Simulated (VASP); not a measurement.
Crystal: ZrNb2N3.

```
CELL_PARAMETERS angstrom
3.20000 0.00000 0.00000
-1.60000 2.77128 0.00000
0.00000 0.00000 7.85000
ATOMIC_POSITIONS crystal
Zr 0.00000 0.00000 0.00000
Nb 0.33333 0.66667 0.33330
Nb 0.66667 0.33333 0.66670
N 0.66667 0.33333 0.16670
N 0.33333 0.66667 0.83330
N 0.00000 0.00000 0.50000
```

```yaml
Program: VASP 6.6.1
Task: relaxation of cell and atoms
Functional: PBE
Potentials_or_basis: VASP PAW PBE potentials, release 64 (Zr_sv, Nb_sv, N)
Cutoff: 600 eV
k_mesh: 4 × 4 × 2
Occupations: gaussian, width 0.15 eV
Spin: no spin polarisation
```

At the start: pressure -8.8 GPa; volume 11.60 Å³/atom.

Problem. How do energy, volume and symmetry change on relaxing?

Solution. Over 12 steps the energy falls by 25.9 meV/atom and the volume is 11.24 Å³/atom (-3.2 %); space group P-3m1 (No. 164, to 0.1 Å) before and after.

The path:
```
step  energy change (eV)  largest force (eV/Å)  pressure (GPa)  volume (Å³)
   1              0.0000                0.4629           -8.82        69.61
   2              0.1281                0.3442           19.57        63.37
   3             -0.0799                0.4379            0.75        67.14
   4             -0.0799                0.4370            0.96        67.09
   5             -0.1036                0.2089            0.54        67.16
   6             -0.1167                0.3278            0.18        67.24
   7             -0.1170                0.5901           -0.39        67.37
   8             -0.1220                0.4627           -0.08        67.29
   9             -0.1464                0.2458            0.00        67.29
  10             -0.1517                0.2397            0.15        67.29
  11             -0.1517                0.2417            0.18        67.29
  12             -0.1557                0.0784           -0.35        67.42
```

Final structure:
```
Zr Nb N
1.0
     3.22264    0.00000    0.00000
    -1.61132    2.79088    0.00000
     0.00000    0.00000    7.49563
Zr Nb N
1 2 3
Cartesian
  0.0000 0.0000 0.0000
  0.0000 1.8606 2.5823
  1.6113 0.9303 4.9134
  1.6113 0.9303 1.3090
  0.0000 1.8606 6.1866
  0.0000 0.0000 3.7478
```

Caveat: the k points lie up to 0.56 Å⁻¹ apart in the final cell, too coarse for converged energies and pressures of a metal; an odd number of electrons without spin polarisation forces a metal; a magnetic or distorted state may lie lower; the relaxation stopped at a loose force limit of 0.08 eV/Å, so its end isn't a converged minimum.

Timing: the PBE cell relaxation behind this (6 atoms in its input) took 5.1 min of wall time on one MPI rank of Intel Xeon (Emerald Rapids). Command: `mpirun -np 1 vasp_std > vasp.out`. The host was shared with other jobs.
